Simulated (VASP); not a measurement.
Here is a VASP 6.6.1 calculation.

Contents of INCAR:

```
GGA      = PE             # functional
ISMEAR   = 0              # smearing method
SIGMA    = 0.03           # smearing width, eV
LWAVE    = F              # write WAVECAR
LCHARG   = F              # write CHGCAR
ISIF     = 2              # what is computed and relaxed
ISYM     = 0            
PREC     = Normal         # precision mode
LASPH    = T              # aspherical terms in the spheres
LREAL    = Auto         
ALGO     = Normal         # electronic algorithm
EDIFF    = 1E-5           # SCF threshold, eV
NELM     = 120            # most SCF steps
GGA_COMPAT= F            
ENCUT    = 300            # plane-wave cutoff, eV
EFERMI   = MIDGAP       
ROPT     = -0.00025 -0.00025
```

Contents of KPOINTS:

```
k-points
0
Gamma
  2 2 1
```

Contents of POSCAR:

```
ZrS2
1.0
    7.3827650996      0.0000000000      0.0000000000
   -3.6913825498      6.3936621264      0.0000000000
    0.0000000000      0.0000000000     18.1232310300
Zr S
12 24
Direct
   -0.0001290000      0.0010290000     -0.0006010000
   -0.0003390000      0.0046150000      0.3349680000
    0.0002610000      0.0061240000      0.6691190000
   -0.0062720000      0.4975130000     -0.0018950000
   -0.0042890000      0.4989810000      0.3314590000
   -0.0012710000      0.4960920000      0.6669100000
    0.5073890000     -0.0009350000     -0.0001450000
    0.4961270000     -0.0056700000      0.3317780000
    0.4944630000     -0.0060820000      0.6644020000
    0.4961870000      0.4988630000      0.0005300000
    0.5046350000      0.5051260000      0.3352380000
    0.5053600000      0.4942650000      0.6668650000
    0.1705070000      0.3363090000      0.0816110000
    0.1740960000      0.3408960000      0.4129410000
    0.1676650000      0.3322640000      0.7443140000
    0.1657880000      0.8306530000      0.0787070000
    0.1655470000      0.8340430000      0.4137280000
    0.1614480000      0.8399820000      0.7468580000
    0.6630260000      0.3334690000      0.0798220000
    0.6639740000      0.3382180000      0.4146220000
    0.6671060000      0.3359510000      0.7476650000
    0.6710530000      0.8426950000      0.0836060000
    0.6705350000      0.8392400000      0.4117120000
    0.6644230000      0.8398020000      0.7456360000
    0.3394370000      0.1671440000      0.2542800000
    0.3359980000      0.1720590000      0.5883480000
    0.3315690000      0.1676250000      0.9192540000
    0.3342350000      0.6721390000      0.2547240000
    0.3322950000      0.6694020000      0.5885850000
    0.3419420000      0.6673560000      0.9211170000
    0.8263530000      0.1664020000      0.2519730000
    0.8365430000      0.1698840000      0.5878720000
    0.8358550000      0.1692230000      0.9218380000
    0.8398830000      0.6720990000      0.2535800000
    0.8272220000      0.6553800000      0.5870750000
    0.8379560000      0.6726360000      0.9228350000
```

Potentials or basis: VASP PAW PBE potentials, release 64 (Zr_sv, S).

The run is started by

```bash
$ cat potpaw_PBE.64/Zr_sv/POTCAR potpaw_PBE.64/S/POTCAR > POTCAR
$ mpirun -np 8 vasp_std > vasp.out
```

**Question.** Predict the pressure.

**Answer.** 0.4 GPa.

**Question.** Estimate the largest force.

**Answer.** 0.779 eV/Å.

**Question.** Estimate the band gap on the k mesh.

**Answer.** 1.07 eV.

Forces in eV/Å, atoms in the order of the input:
```
Zr   0.483  0.075  0.580
Zr   0.415  0.074 -0.242
Zr   0.021 -0.481 -0.239
Zr   0.237  0.399  0.626
Zr  -0.125  0.036  0.285
Zr  -0.318  0.322  0.085
Zr  -0.548 -0.136  0.348
Zr  -0.356  0.437  0.246
Zr   0.013  0.021  0.321
Zr  -0.089 -0.254  0.270
Zr   0.153 -0.457 -0.259
Zr   0.105  0.378  0.074
S   -0.058  0.020 -0.302
S   -0.235 -0.144 -0.064
S   -0.103  0.105  0.491
S    0.028  0.096 -0.133
S   -0.027 -0.007 -0.161
S    0.412 -0.215 -0.099
S    0.295  0.044 -0.120
S    0.287 -0.015 -0.234
S    0.044 -0.023  0.000
S   -0.011 -0.162 -0.478
S    0.007 -0.010  0.356
S    0.078 -0.135  0.058
S   -0.369  0.229  0.054
S   -0.171 -0.198 -0.314
S    0.097  0.135  0.264
S    0.065 -0.280 -0.217
S    0.018 -0.076 -0.198
S   -0.305  0.057 -0.172
S    0.366  0.118  0.242
S   -0.119 -0.090 -0.204
S   -0.054 -0.097 -0.500
S   -0.179  0.018  0.020
S    0.026  0.394  0.021
S   -0.083 -0.177 -0.404
```

Caveat: the k points lie up to 0.49 Å⁻¹ apart; the cell differs from its parent crystal (atoms moved at random); the cutoff is under 1.25 times the usual one of these potentials, so pressure, stress and relaxed cells hold a basis-set (Pulay) error. A k mesh can miss the band edges.

Time and hardware: the PBE single point behind this (36 atoms in its input) took 17 s on 8 MPI ranks of AMD EPYC 9R45 (Zen 5). The host was shared, so the time is rough.
